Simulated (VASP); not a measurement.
Set up this calculation in VASP 6.6.1, as the native input.

```
Task                   : relaxation of cell and atoms
Functional             : PBE
Potentials or basis    : VASP PAW PBE potentials, release 64 (Co, Si)
Cutoff                 : 600 eV
k mesh                 : 14 × 14 × 14
Occupations            : fermi-dirac, width 0.05 eV
Spin                   : no spin polarisation
Target pressure        : -0.00054 GPa
Dipole correction      : no
Further INCAR settings : ALGO = Normal; EDIFF = 1e-06; IBRION = 2; EDIFFG = -0.005; NSW = 60; ISIF = 3
```

The structure of CoSi (rocksalt type) lies in POSCAR:

```
CoSi
1.0
    0.0000000000      2.3313245302      2.3313245302
    2.3313245302      0.0000000000      2.3313245302
    2.3313245302      2.3313245302      0.0000000000
Co Si
1 1
Direct
    0.0000000000      0.0000000000      0.0000000000
    0.5000000000      0.5000000000      0.5000000000
```

The input as run:

INCAR

```
ALGO = Normal ; EDIFF = 1E-6
EDIFFG = -0.005 ; ENCUT = 600
GGA = PE ; IBRION = 2
ISIF = 3 ; ISMEAR = -1
LASPH = True ; LCHARG = False
LREAL = False ; LWAVE = False
NELM = 80 ; NSW = 60
PREC = Accurate ; PSTRESS = -0.0054
SIGMA = 0.05
```

KPOINTS

```
k-points
0
Gamma
  14 14 14
```

Potentials or basis: VASP PAW PBE potentials, release 64 (Co, Si).

Launch:

```bash
$ cat potpaw_PBE.64/Co/POTCAR potpaw_PBE.64/Si/POTCAR > POTCAR
$ mpirun -np 1 vasp_std > vasp.out
```

Results of the run:

```yaml
Pressure_after_relaxing: 0.0 GPa
Band_gap_on_the_k_mesh: zero (an odd number of electrons rules out a gap without spin polarisation)
```

Caveat: the relaxation stopped at its first step, so nothing moved; the cell is relaxed towards a set pressure, so the run minimises the enthalpy, not the energy; the run has no spin polarisation.

Wall time 53 s on 1 thread of AMD EPYC 7R13, with other jobs on the host, peak memory 0.16 GiB.
